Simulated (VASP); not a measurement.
A run of VASP 6.6.1 is set up as follows.

The input INCAR:

```
PREC = Accurate ; ENCUT = 520
EDIFF = 1E-7 ; ISMEAR = -1
SIGMA = 0.08 ; LREAL = F
LASPH = T ; NELM = 60
ALGO = Normal ; ISIF = 2
LWAVE = F ; LCHARG = T
LELF = T ; LVHAR = T
NBANDS = 19
```

KPOINTS

```
Automatic mesh
0
Gamma
  14 14 10
```

POSCAR

```
TiHg
1.0
    2.9989363797      0.0000000000      0.0000000000
    0.0000000000      2.9989363797      0.0000000000
    0.0000000000      0.0000000000      4.0274848489
Ti Hg
1 1
Direct
    0.5000000000      0.5000000000      0.5000000000
    0.0000000000      0.0000000000      0.0000000000
```

Potentials or basis: VASP PAW LDA potentials, release 64 (Ti_sv, Hg).

The run is started by

```sh
$ cat potpaw_LDA.64/Ti_sv/POTCAR potpaw_LDA.64/Hg/POTCAR > POTCAR
$ mpirun -np 1 vasp_std > vasp.out
```

Task: What does it give for the band gap on the k mesh?

Result: Zero (bands 12 and 13 overlap by 1.12 eV).

Task: Predict the pressure.

Result: -4.7 GPa.

Stress tensor (GPa, compression positive):
```
-4.92  0.00  0.00
 0.00 -4.92  0.00
 0.00  0.00 -4.22
```

Caveat: the cell stands under tension; spin-orbit coupling is left out, which moves the levels of the heavy elements.

Cost: the LDA single point behind this (2 atoms in its input) took 56 s (wall time) on one MPI rank of Intel Xeon Platinum 8488C (Sapphire Rapids). The host was shared with other jobs.
